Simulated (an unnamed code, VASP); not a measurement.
## One calculation of PbO2, two programs

```
CELL_PARAMETERS angstrom
3.22666 0.00000 0.00000
-1.61333 2.79437 0.00000
0.00000 0.00000 29.16054
ATOMIC_POSITIONS crystal
Pb 0.33333 0.66667 0.30864
O 0.66667 0.33333 0.35214
O 0.66667 0.33333 0.26513
```

Alike in both runs: task single point; functional PBEsol; dispersion D3(BJ); k mesh 6 × 6 × 1; occupations fermi-dirac, width 0.02 eV; no spin polarisation.

```csv
,VASP,unnamed code
version,VASP 6.6.1,unnamed code
potentials or method,"VASP PAW PBE potentials, release 64 (Pb_d, O)",plane waves
plane-wave cutoff (eV),520,420
valence electrons in the cell,26,26
```

|  | VASP | unnamed code | unnamed code less VASP |
| --- | --- | --- | --- |
| rms of the force components (eV/Å) | 0.054 | 0.042 | -0.0114 |

VASP's potentials were made for PBE, not for PBEsol. Atom by atom the forces differ by 0.011 eV/Å (rms over components).

The k mesh is coarse, so the values compare programs but aren't converged. Spin-orbit coupling is off throughout.

Time and hardware:

|  | VASP | unnamed code |
| --- | --- | --- |
| wall time | not given | 1.3 s |
| run on | 1 core | 4 threads |
| processor | Intel Xeon 6975P-C (Granite Rapids) | Arm Neoverse V2 |
| launch command | `mpirun -np 1 vasp_std > vasp.out` | `dft run input.yaml --threads 4 --pin off --max-ram 4608MiB --backend cpu --events-out ev --progress --plain --runs-dir out` |

Each time is that of a single run on a host shared with other jobs, which can slow it. A time includes anything else that the run computed. The unnamed code was a development build. These times show the scale of the cost.
